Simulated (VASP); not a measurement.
# CuTe (P1) in VASP: notebook, part 2 of 2

VASP 6.6.1. Earlier steps stand in the parts before.

## (3) Single point, LDA

INCAR reads:

```
SYSTEM = CuTe
  PREC = Accurate
  ENCUT = 520
  EDIFF = 1E-7
  ISMEAR = -1
  SIGMA = 0.08
  LREAL = .FALSE.
  LASPH = .TRUE.
  NELM = 80
  ALGO = Normal
  ISIF = 2
  LWAVE = .FALSE.
  LCHARG = .TRUE.
  LELF = .TRUE.
  LVHAR = .TRUE.
  NBANDS = 25
```

KPOINTS reads:

```
Automatic mesh
0
G
  6 5 3
  0 0 0
```

POSCAR reads:

```
CuTe
1.0
    3.1550000000      0.0000000000      0.0000000000
    0.0000000000      4.0920000000      0.0000000000
    0.0000000000      0.0000000000      6.9560000000
Cu Te
2 2
Direct
    0.0036291601      0.4983594819      0.4535684301
    0.5154738510      0.0096119257      0.5396339850
    0.0167518225     -0.0182008798      0.2334735480
    0.4737347068      0.5142311828      0.7699117309
```

Potentials or basis: VASP PAW LDA potentials, release 64 (Cu, Te).

Command:

```bash
cat potpaw_LDA.64/Cu/POTCAR potpaw_LDA.64/Te/POTCAR > POTCAR
mpirun -np 1 vasp_std > vasp.out
```

OUTCAR:

```text
SYSTEM = CuTe
   PREC = Accurate
   ENCUT = 520
   EDIFF = 1E-7
   ISMEAR = -1
   LREAL = .FALSE.
   LASPH = .TRUE.
   NELM = 80
   ISIF = 2

 ion  position               nearest neighbor table
   1  0.004  0.498  0.454-   3 2.50   2 2.59   3 2.61   2 2.64   4 2.65   2 2.67   2 2.71   4 2.76

   2  0.515  0.010  0.540-   4 2.59   1 2.59   4 2.62   1 2.64   3 2.65   3 2.66   1 2.67   1 2.71

   3  0.017  0.982  0.233-   1 2.50   1 2.61   2 2.65   2 2.66
   4  0.474  0.514  0.770-   2 2.59   2 2.62   1 2.65   1 2.76

  LATTYP: Found a simple orthorhombic cell.
 ALAT       =     3.1550000000
 B/A-ratio  =     1.2969889065
 C/A-ratio  =     2.2047543582

  Lattice vectors:

 A1 = (   3.1550000000,   0.0000000000,   0.0000000000)
 A2 = (   0.0000000000,   4.0920000000,   0.0000000000)
 A3 = (   0.0000000000,   0.0000000000,   6.9560000000)

Analysis of symmetry for initial positions (statically):
=====================================================================
 Subroutine PRICEL returns:
 Original cell was already a primitive cell.

 Routine SETGRP: Setting up the symmetry group for a
 simple orthorhombic supercell.

 Subroutine GETGRP returns: Found  1 space group operations
 (whereof  1 operations were pure point group operations)
 out of a pool of  8 trial point group operations.

The static configuration has the point symmetry C_1 .

Analysis of symmetry for dynamics (positions and initial velocities):
=====================================================================
 Subroutine PRICEL returns:
 Original cell was already a primitive cell.

 Routine SETGRP: Setting up the symmetry group for a
 simple orthorhombic supercell.

 Subroutine GETGRP returns: Found  1 space group operations
 (whereof  1 operations were pure point group operations)
 out of a pool of  8 trial point group operations.

[... 120 lines left out ...]
   EFERMI_NEDOS =   21; number of points for ismear=-14 and -15
   IALGO  =     38    algorithm
   IMIX   =      4    mixing-type and parameters
     AMIX     =   0.40;   BMIX     =  1.00
     AMIX_MAG =   1.60;   BMIX_MAG =  1.00
  volume/ion in A,a.u.               =      22.45       151.51
  Fermi-wavevector in a.u.,A,eV,Ry     =   1.184322  2.238043 19.083769  1.402617
  Thomas-Fermi vector in A             =   2.320538
   LORBIT       =      0    0 simple, 1 ext, 2 COOP (PROOUT), +10 PAW based schemes
   GGA     = CA    functional components
   LHFCALC =     F    Hartree Fock is set to
   AEXX    =    0.0000 exact exchange contribution
   IVDW    =     0    specifies the selected vdW correction
   LEPSILON=     F    determine dielectric tensor
   LRPA    =     F    only Hartree local field effects (RPA)
 non-spin polarized calculation
  energy-cutoff  :      520.00
  volume of cell :       89.80
 maximum number of plane-waves:      2435
   NGX = 11   NGY = 15   NGZ = 25

 number of electron      34.0000000 magnetization

 Free energy of the ion-electron system (eV)
  ---------------------------------------------------
  ext. energy  EPLUGINS =         0.00000000
  ---------------------------------------------------
  free energy    TOTEN  =       -17.04060063 eV

  energy without entropy =      -17.01608437  energy(sigma->0) =      -17.02834250

 E-fermi :   6.3830     XC(G=0): -10.3256

 val. band max:        6.3604597858   @ k =   0.1667   0.0000   0.3333
 cond. band min:       6.5587299728   @ k =   0.1667  -0.4000   0.0000
 fundamental gap:      0.1982701870
 Fermi energy:         6.3829866794

 k-point     1 :       0.0000    0.0000    0.0000
  band No.  band energies     occupation
      1      -6.8988      2.00000
      2      -5.8772      2.00000
      3      -0.2078      2.00000
      4       1.9597      2.00000
      5       1.9967      2.00000
      6       2.8089      2.00000
[... 661 lines left out ...]
     24      14.0211      0.00000
     25      14.3340      0.00000

 [... further k-points ...]

------------------------ aborting loop because EDIFF is reached ----------------------------------------

  FORCE on cell =-STRESS in cart. coord.  units (eV):
  Direction    XX          YY          ZZ          XY          YZ          ZX
  --------------------------------------------------------------------------------------
  -------------------------------------------------------------------------------------
  Total       -0.3514698     -2.5473911     -0.9811657      0.0421249     -0.7276045      0.5277889
  in kB       -6.2705278    -45.4476719    -17.5048485      0.7515449    -12.9810979      9.4162131
  external PRESSURE =     -23.0743494 kB  Pullay stress =       0.0000000 kB

 VOLUME and BASIS-vectors are now :
 -----------------------------------------------------------------------------
  energy-cutoff  :      520.00
  volume of cell :       89.80
      direct lattice vectors                 reciprocal lattice vectors
     3.155000000  0.000000000  0.000000000     0.316957211  0.000000000  0.000000000
     0.000000000  4.092000000  0.000000000     0.000000000  0.244379277  0.000000000
     0.000000000  0.000000000  6.956000000     0.000000000  0.000000000  0.143760782

 POSITION                                       TOTAL-FORCE (eV/Angst)
 -----------------------------------------------------------------------------------
      0.01145      2.03929      3.15502        -0.005438     -0.205705      0.272629
      1.62632      0.03933      3.75369        -0.095975     -0.009255      0.091203
      0.05285      4.01752      1.62404        -0.113780      0.343269     -0.114231
      1.49463      2.10423      5.35551         0.215193     -0.128309     -0.249601
 -----------------------------------------------------------------------------------
    total drift:                                0.000648     -0.001363      0.000935

  FREE ENERGIE OF THE ION-ELECTRON SYSTEM (eV)
  ---------------------------------------------------
  free  energy   TOTEN  =       -17.0406006343 eV

  energy  without entropy=      -17.0160843721  energy(sigma->0) =      -17.02834250
```

stdout:

```text
POSCAR found type information on POSCAR CuTe
 POSCAR found :  2 types and       4 ions
 scaLAPACK will be used
 LDA part: xc-table for (Slater(with rela. corr.)+CA(PZ))
 , standard interpolation
 POSCAR, INCAR and KPOINTS ok, starting setup
 FFT: planning ... GRIDC
 FFT: planning ... GRID_SOFT
 FFT: planning ... GRID
 WAVECAR not read
 entering main loop
```

It took 2.5 min on 1 thread of AMD EPYC 7R13 (Zen 3), shared host; peak memory 0.19 GiB.

What came out:

| Item | Value |
| --- | --- |
| Free energy | -17.0406 eV |
| Pressure | -2.3 GPa |
| Largest force | 0.379 eV/Å |
| Band gap on the k mesh | zero (bands 17 and 18 overlap by 4.06 eV) |

Forces in eV/Å, atoms in the order of the input:
```
Cu  -0.005 -0.206  0.273
Cu  -0.096 -0.009  0.091
Te  -0.114  0.343 -0.114
Te   0.215 -0.128 -0.250
```

Stress tensor (GPa, compression positive):
```
-0.63  0.08  0.94
 0.08 -4.54 -1.30
 0.94 -1.30 -1.75
```

Levels at points of the mesh, in eV from the Fermi level:
| k point | band 14 | band 15 | band 16 | band 17 | band 18 | band 19 | band 20 | band 21 |
| --- | --- | --- | --- | --- | --- | --- | --- | --- |
| (0.00, 0.00, 0.00) | -2.02 | -0.90 | 0.20 | 1.60 | 1.69 | 2.31 | 3.10 | 3.86 |
| (0.50, 0.00, 0.00) | -2.46 | -1.50 | -1.22 | 0.40 | 0.46 | 3.19 | 3.67 | 4.92 |

Caveat: spin-orbit coupling is left out, which moves the levels of the heavy elements.

## (4) Single point, LDA

INCAR reads:

```
ALGO = Normal
EDIFF = 1E-7
ENCUT = 520
ISIF = 2
ISMEAR = -1
LASPH = True
LCHARG = False
LREAL = False
LWAVE = False
NBANDS = 25
NELM = 100
PREC = Accurate
SIGMA = 0.08
```

KPOINTS reads:

```
k-points
0
Gamma
  6 5 3
```

POSCAR reads:

```
CuTe
1.0
    3.1550000000      0.0000000000      0.0000000000
    0.0000000000      4.0920000000      0.0000000000
    0.0000000000      0.0000000000      6.9560000000
Cu Te
2 2
Direct
    0.0017305864      0.4999907136      0.4520635423
    0.5082415214      0.0047927664      0.5437246981
    0.0086519810     -0.0097468231      0.2266256469
    0.4863816165      0.5073646139      0.7754718229
```

Command:

```bash
cat potpaw_LDA.64/Cu/POTCAR potpaw_LDA.64/Te/POTCAR > POTCAR
mpirun -np 1 vasp_std > vasp.out
```

It took 2.9 min on 1 thread of AMD EPYC 7R13 (Zen 3), shared host; peak memory 0.19 GiB.

It converged, with:

```yaml
Free_energy: -17.0392 eV
Pressure: -3.9 GPa
Largest_force: 0.517 eV/Å
Band_gap_on_the_k_mesh: zero (bands 17 and 18 overlap by 4.10 eV)
```

Forces on the atoms (eV/Å):
```
Cu   0.010 -0.112  0.245
Cu  -0.053  0.004 -0.055
Te  -0.057  0.177  0.313
Te   0.100 -0.069 -0.503
```

Stress tensor (GPa, compression positive):
```
-2.05  0.02  0.43
 0.02 -5.55 -0.67
 0.43 -0.67 -3.99
```

Levels at points of the mesh, in eV from the Fermi level:
| k point | band 14 | band 15 | band 16 | band 17 | band 18 | band 19 | band 20 | band 21 |
| --- | --- | --- | --- | --- | --- | --- | --- | --- |
| (0.00, 0.00, 0.00) | -1.96 | -0.94 | 0.21 | 1.52 | 1.72 | 2.37 | 3.11 | 3.75 |
| (0.50, 0.00, 0.00) | -2.42 | -1.45 | -1.31 | 0.43 | 0.46 | 3.15 | 3.38 | 4.99 |

Caveat: the cell stands under tension; spin-orbit coupling is left out, which moves the levels of the heavy elements.

## (5) Single point, LDA

INCAR reads:

```
  PREC = Accurate
  ENCUT = 520
  EDIFF = 1E-6
  ISMEAR = -1
  SIGMA = 0.08
  LREAL = False
  LASPH = True
  NELM = 80
  ALGO = Normal
  ISIF = 2
  LWAVE = False
  LCHARG = False
  NBANDS = 25
```

KPOINTS reads:

```
regular mesh
0
Gamma
  6 5 3
```

POSCAR reads:

```
CuTe
1.0
    3.1550000000      0.0000000000      0.0000000000
    0.0000000000      4.0920000000      0.0000000000
    0.0000000000      0.0000000000      6.9560000000
Cu Te
2 2
Direct
    0.0036272583      0.4983543500      0.4535741806
    0.5154782884      0.0096170577      0.5396286659
    0.0167518225     -0.0181999022      0.2334706728
    0.4737334390      0.5142299609      0.7699143186
```

Command:

```bash
cat potpaw_LDA.64/Cu/POTCAR potpaw_LDA.64/Te/POTCAR > POTCAR
mpirun -np 1 vasp_std > vasp.out
```

Run time: 2.6 min. Hardware: 1 thread of AMD EPYC 7R13 (Zen 3), shared host; peak memory 0.19 GiB.

It converged, with:

```yaml
Free_energy: -17.0406 eV
Pressure: -2.3 GPa
Largest_force: 0.379 eV/Å
Band_gap_on_the_k_mesh: zero (bands 17 and 18 overlap by 4.06 eV)
```

Forces in eV/Å, atoms in the order of the input:
```
Cu  -0.005 -0.205  0.272
Cu  -0.096 -0.009  0.091
Te  -0.114  0.343 -0.114
Te   0.215 -0.128 -0.250
```

Stress tensor (GPa, compression positive):
```
-0.63  0.08  0.94
 0.08 -4.55 -1.30
 0.94 -1.30 -1.75
```

Levels at points of the mesh, in eV from the Fermi level:
```
           k point  band 14  band 15  band 16  band 17  band 18  band 19  band 20  band 21
(0.00, 0.00, 0.00)    -2.02    -0.90     0.20     1.60     1.69     2.31     3.10     3.86
(0.50, 0.00, 0.00)    -2.46    -1.50    -1.22     0.40     0.46     3.19     3.67     4.92
```

Caveat: spin-orbit coupling is left out, which moves the levels of the heavy elements.

The gap in the log of VASP goes by the Fermi energy; the results here count the filled bands.